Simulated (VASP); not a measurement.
# GaN (F-43m) in VASP: further runs, part 2 of 2

VASP 6.6.1.

## (3) Single point, LDA

This run uses another cell than the first one, of 10.25 Å³/atom.

Contents of INCAR:

```
PREC = Accurate
ENCUT = 600
EDIFF = 1E-6
ISMEAR = 0
SIGMA = 0.01
LREAL = False
LASPH = True
NELM = 120
ALGO = Normal
ISIF = 2
LWAVE = False
LCHARG = True
LELF = True
LVHAR = True
NBANDS = 16
GGA_COMPAT = False
```

Contents of KPOINTS:

```
regular mesh
0
Gamma
  10 10 10
```

Contents of POSCAR:

```
GaN
1.0
    0.0000000000      2.1723378685      2.1723378685
    2.1723378685      0.0000000000      2.1723378685
    2.1723378685      2.1723378685      0.0000000000
Ga N
1 1
Direct
    0.0000000000      0.0000000000      0.0000000000
    0.7500000000      0.7500000000      0.7500000000
```

Potentials or basis: VASP PAW LDA potentials, release 64 (Ga_d, N).

Started as:

```
$ cat potpaw_LDA.64/Ga_d/POTCAR potpaw_LDA.64/N/POTCAR > POTCAR
$ mpirun -np 1 vasp_std > vasp.out
```

OUTCAR:

```text
PREC = Accurate
   ENCUT = 600
   EDIFF = 1E-6
   ISMEAR = 0
   LREAL = False
   LASPH = True
   NELM = 120
   ISIF = 2

 ion  position               nearest neighbor table
   1  0.000  0.000  0.000-   2 1.88   2 1.88   2 1.88   2 1.88
   2  0.750  0.750  0.750-   1 1.88   1 1.88   1 1.88   1 1.88

  LATTYP: Found a face centered cubic cell.
 ALAT       =     4.3446757370

  Lattice vectors:

 A1 = (   0.0000000000,   2.1723378685,   2.1723378685)
 A2 = (   2.1723378685,   0.0000000000,   2.1723378685)
 A3 = (   2.1723378685,   2.1723378685,   0.0000000000)

Analysis of symmetry for initial positions (statically):
=====================================================================
 Subroutine PRICEL returns:
 Original cell was already a primitive cell.

 Routine SETGRP: Setting up the symmetry group for a
 face centered cubic supercell.

 Subroutine GETGRP returns: Found 24 space group operations
 (whereof 24 operations were pure point group operations)
 out of a pool of 48 trial point group operations.

The static configuration has the point symmetry T_d .

Analysis of symmetry for dynamics (positions and initial velocities):
=====================================================================
 Subroutine PRICEL returns:
[... 154 lines left out ...]
  free energy    TOTEN  =       -13.84598331 eV

  energy without entropy =      -13.84598331  energy(sigma->0) =      -13.84598331

 E-fermi :   6.3888     XC(G=0): -12.7175

 val. band max:        6.3228249183   @ k =   0.0000   0.0000   0.0000
 cond. band min:       8.7838043168   @ k =   0.0000   0.0000   0.0000
 fundamental gap:      2.4609793985
 Fermi energy:         6.3887668122

 k-point     1 :       0.0000    0.0000    0.0000
  band No.  band energies     occupation
      1     -10.4980      2.00000
      2      -7.3907      2.00000
      3      -7.3907      2.00000
      4      -7.3907      2.00000
      5      -6.9447      2.00000
      6      -6.9447      2.00000
[... 433 lines left out ...]
      3      -7.0845      2.00000
      4      -7.0814      2.00000
      5      -6.8625      2.00000
      6      -6.0563      2.00000
[... 8 lines left out ...]
     15      29.8633      0.00000
     16      30.3152      0.00000

 [... further k-points ...]
[... 5 lines left out ...]
  --------------------------------------------------------------------------------------
  -------------------------------------------------------------------------------------
  Total        2.4736689      2.4736689      2.4736689     -0.0000000      0.0000000     -0.0000000
  in kB      193.3036412    193.3036412    193.3036412     -0.0000000      0.0000000     -0.0000000
  external PRESSURE =     193.3036412 kB  Pullay stress =       0.0000000 kB

 VOLUME and BASIS-vectors are now :
 -----------------------------------------------------------------------------
  energy-cutoff  :      600.00
  volume of cell :       20.50
      direct lattice vectors                 reciprocal lattice vectors
     0.000000000  2.172337869  2.172337869    -0.230166774  0.230166774  0.230166774
     2.172337869  0.000000000  2.172337869     0.230166774 -0.230166774  0.230166774
     2.172337869  2.172337869  0.000000000     0.230166774  0.230166774 -0.230166774

 POSITION                                       TOTAL-FORCE (eV/Angst)
 -----------------------------------------------------------------------------------
      0.00000      0.00000      0.00000        -0.000000     -0.000000     -0.000000
      3.25851      3.25851      3.25851         0.000000      0.000000      0.000000
 -----------------------------------------------------------------------------------
    total drift:                                0.000001      0.000001      0.000001

  FREE ENERGIE OF THE ION-ELECTRON SYSTEM (eV)
  ---------------------------------------------------
  free  energy   TOTEN  =       -13.8459833132 eV

  energy  without entropy=      -13.8459833132  energy(sigma->0) =      -13.84598331
```

OSZICAR:

```text
N       E                     dE             d eps       ncg     rms          rms(c)
DAV:   1     0.793611001632E+02    0.79361E+02   -0.10013E+04  1728   0.227E+03
DAV:   2    -0.107367816480E+02   -0.90098E+02   -0.84655E+02  1704   0.343E+02
DAV:   3    -0.160427126194E+02   -0.53059E+01   -0.52893E+01  1768   0.691E+01
DAV:   4    -0.160922451346E+02   -0.49533E-01   -0.49528E-01  1856   0.687E+00
DAV:   5    -0.160928524947E+02   -0.60736E-03   -0.60736E-03  1800   0.733E-01    0.794E+00
DAV:   6    -0.139010226746E+02    0.21918E+01   -0.48993E+00  2256   0.442E+01    0.267E+00
DAV:   7    -0.138749567062E+02    0.26066E-01   -0.29686E-01  1680   0.587E+00    0.172E+00
DAV:   8    -0.138488531887E+02    0.26104E-01   -0.55264E-02  1904   0.290E+00    0.605E-01
DAV:   9    -0.138460990719E+02    0.27541E-02   -0.11924E-02  2160   0.264E+00    0.154E-01
DAV:  10    -0.138460156785E+02    0.83393E-04   -0.14728E-03  1880   0.581E-01    0.411E-02
DAV:  11    -0.138459823473E+02    0.33331E-04   -0.13400E-04  2296   0.174E-01    0.891E-03
DAV:  12    -0.138459833342E+02   -0.98691E-06   -0.10921E-05  1696   0.300E-02    0.689E-03
DAV:  13    -0.138459833132E+02    0.20976E-07   -0.13464E-07  1056   0.879E-03
   1 F= -.13845983E+02 E0= -.13845983E+02  d E =-.220742E-23
```

stdout:

```text
POSCAR found type information on POSCAR GaN
 POSCAR found :  2 types and       2 ions
 scaLAPACK will be used
 LDA part: xc-table for (Slater(with rela. corr.)+CA(PZ))
 , standard interpolation
 POSCAR, INCAR and KPOINTS ok, starting setup
 FFT: planning ... GRIDC
 FFT: planning ... GRID_SOFT
 FFT: planning ... GRID
 WAVECAR not read
 entering main loop
```

It took 20 s on 1 thread of Intel Xeon (Emerald Rapids), shared host; peak memory 0.15 GiB.

Results:

```
Free energy            : -13.8460 eV
Pressure               : 19.3 GPa
Band gap on the k mesh : 2.46 eV
```

Caveat: the cell stands under pressure.

## (4) Single point, LDA

This run uses another cell than the first one, of 11.11 Å³/atom.

Contents of INCAR:

```
PREC     = Accurate       # precision mode
ENCUT    = 600            # plane-wave cutoff, eV
EDIFF    = 1E-6           # SCF threshold, eV
ISMEAR   = 0              # smearing method
SIGMA    = 0.01           # smearing width, eV
LREAL    = F              # projectors in reciprocal space
LASPH    = T              # aspherical terms in the spheres
NELM     = 120            # most SCF steps
ALGO     = Normal         # electronic algorithm
ISIF     = 2              # what is computed and relaxed
LWAVE    = F              # write WAVECAR
LCHARG   = F              # write CHGCAR
NBANDS   = 16             # bands
GGA_COMPAT= F
```

KPOINTS is that of step 3.

Contents of POSCAR:

```
GaN
1.0
    0.0000000000      2.2313983485      2.2313983485
    2.2313983485      0.0000000000      2.2313983485
    2.2313983485      2.2313983485      0.0000000000
Ga N
1 1
Direct
    0.0000000000      0.0000000000      0.0000000000
    0.7500000000      0.7500000000      0.7500000000
```

Started as:

```
$ cat potpaw_LDA.64/Ga_d/POTCAR potpaw_LDA.64/N/POTCAR > POTCAR
$ mpirun -np 1 vasp_std > vasp.out
```

Run time: 30 s. Hardware: 1 thread of Intel Xeon 8481C, shared host; peak memory 0.15 GiB.

Results (log left out):

* Free energy: -13.9446 eV
* Pressure: 0.0 GPa
* Band gap on the k mesh: 1.94 eV

Levels at points of the mesh, in eV from the valence-band top:
```tsv
k point	band 7	band 8	band 9	band 10	band 11	band 12
(0.00, 0.00, 0.00)	0.00	0.00	0.00	1.94	10.29	10.29
(0.50, 0.00, 0.00)	-7.32	-1.02	-1.02	4.75	8.74	10.36
(0.50, 0.50, 0.00)	-6.33	-2.84	-2.84	3.26	6.66	11.71
```

## (5) Single point, LDA

This run uses another cell than the first one, of 11.28 Å³/atom.

Contents of INCAR:

```
PREC = Accurate ; ENCUT = 600
EDIFF = 1E-6 ; ISMEAR = 0
SIGMA = 0.01 ; LREAL = F
LASPH = T ; NELM = 120
ALGO = Normal ; ISIF = 2
LWAVE = F ; LCHARG = F
GGA = CA ; NBANDS = 16
GGA_COMPAT = F
```

KPOINTS is that of step 4.

Contents of POSCAR:

```
GaN
1.0
    0.0000000000      2.2424542489      2.2424542489
    2.2424542489      0.0000000000      2.2424542489
    2.2424542489      2.2424542489      0.0000000000
Ga N
1 1
Direct
    0.0000000000      0.0000000000      0.0000000000
    0.7500000000      0.7500000000      0.7500000000
```

Started as:

```
$ cat potpaw_LDA.64/Ga_d/POTCAR potpaw_LDA.64/N/POTCAR > POTCAR
$ mpirun -np 1 vasp_std > vasp.out
```

It took 13 s on 1 thread of Intel Xeon (Emerald Rapids), shared host; peak memory 0.15 GiB.

It converged, with:

```
Free energy            : -13.9419 eV
Pressure               : -2.9 GPa
Band gap on the k mesh : 1.84 eV
```

Levels at points of the mesh, in eV from the valence-band top:
```csv
k point,band 5,band 6,band 7,band 8,band 9,band 10,band 11,band 12,band 13,band 14
"(0.00, 0.00, 0.00)",-13.23,-13.23,0.00,0.00,0.00,1.84,10.20,10.20,10.20,17.51
"(0.50, 0.00, 0.00)",-13.19,-11.85,-7.22,-1.00,-1.00,4.64,8.67,10.28,10.28,15.52
"(0.50, 0.50, 0.00)",-13.15,-11.38,-6.27,-2.78,-2.78,3.25,6.57,11.61,13.91,13.91
```

## (6) Relaxation of cell and atoms, LDA, target pressure -1 GPa, at which the enthalpy is minimised

This run uses another cell than the first one, of 11.06 Å³/atom.

Contents of INCAR:

```
PREC = Accurate
ENCUT = 600
EDIFF = 1E-7
ISMEAR = 0
SIGMA = 0.01
LREAL = F
LASPH = T
NELM = 120
ALGO = Normal
ISIF = 3
LWAVE = F
LCHARG = F
GGA = CA
IBRION = 2
NSW = 80
EDIFFG = -0.001
PSTRESS = -10.0
GGA_COMPAT = F
NELMIN = 4
```

Contents of KPOINTS:

```
Automatic mesh
0
Gamma
  10 10 10
```

Contents of POSCAR:

```
GaN
1.0
    0.0000000000      2.2277008296      2.2277008296
    2.2277008296      0.0000000000      2.2277008296
    2.2277008296      2.2277008296      0.0000000000
Ga N
1 1
Direct
    0.0000000000      0.0000000000      0.0000000000
    0.7500000000      0.7500000000      0.7500000000
```

Potentials or basis: VASP PAW LDA potentials, release 64 (Ga_d, N).

Started as:

```
$ cat potpaw_LDA.64/Ga_d/POTCAR potpaw_LDA.64/N/POTCAR > POTCAR
$ mpirun -np 1 vasp_std > vasp.out
```

Run time: 79 s. Hardware: 1 thread of Intel Xeon 8481C, shared host; peak memory 0.16 GiB.

The run converged. Its results:

- Free energy: -13.9441 eV
- Relaxed volume: 11.17 Å³/atom
- Relaxed cell: a = 3.161 Å, b = 3.161 Å, c = 3.161 Å, α = 60.00°, β = 60.00°, γ = 60.00°
- Space group after relaxing (to 0.1 Å): F-43m (No. 216)
- Energy change on relaxing (the run minimises the enthalpy): +0.0 meV/atom
- Ionic steps: 14
- Pressure after relaxing: -1.0 GPa
- Band gap on the k mesh: 1.91 eV

Final structure:
```
Ga N
1.0
     0.00000    2.23509    2.23509
     2.23509    0.00000    2.23509
     2.23509    2.23509    0.00000
Ga N
1 1
Direct
  0.00000 0.00000 0.00000
  0.75000 0.75000 0.75000
```

Levels at points of the mesh, in eV from the valence-band top:
```
           k point  band 5  band 6  band 7  band 8  band 9  band 10  band 11  band 12  band 13
(0.00, 0.00, 0.00)  -13.24  -13.24    0.00    0.00    0.00     1.91    10.26    10.26    10.26
(0.50, 0.00, 0.00)  -13.18  -11.86   -7.28   -1.01   -1.01     4.71     8.72    10.33    10.33
(0.50, 0.50, 0.00)  -13.15  -11.38   -6.31   -2.82   -2.82     3.25     6.63    11.68    14.02
```

Caveat: the cell is relaxed towards a set pressure, so the run minimises the enthalpy, not the energy.

## (7) Overview

```csv
task,cell,gap on the mesh (eV),pressure (GPa)
single point,"a = 3.167 Å, angles 60.0°, 2 atoms",1.87,-2.0
single point,"a = 3.072 Å, angles 60.0°, 2 atoms",2.46,19.3
single point,"a = 3.156 Å, angles 60.0°, 2 atoms",1.94,0.0
single point,"a = 3.171 Å, angles 60.0°, 2 atoms",1.84,-2.9
relaxation of cell and atoms,"relaxed to -1 GPa from a = 3.150 Å, angles 60.0°, 2 atoms",1.91,-1.0
```

Alike in all rows: level LDA; potentials or basis VASP PAW LDA potentials, release 64 (Ga_d, N); no spin polarisation; k mesh 10 × 10 × 10; cutoff (eV) 600; smearing gaussian 0.01 eV.

Caveats: the cell stands under pressure (at least some runs); the cell is relaxed towards a set pressure, so the run minimises the enthalpy, not the energy (at least some runs).

Total energies depend on the potentials used, so only differences within one code and one set of settings carry meaning.
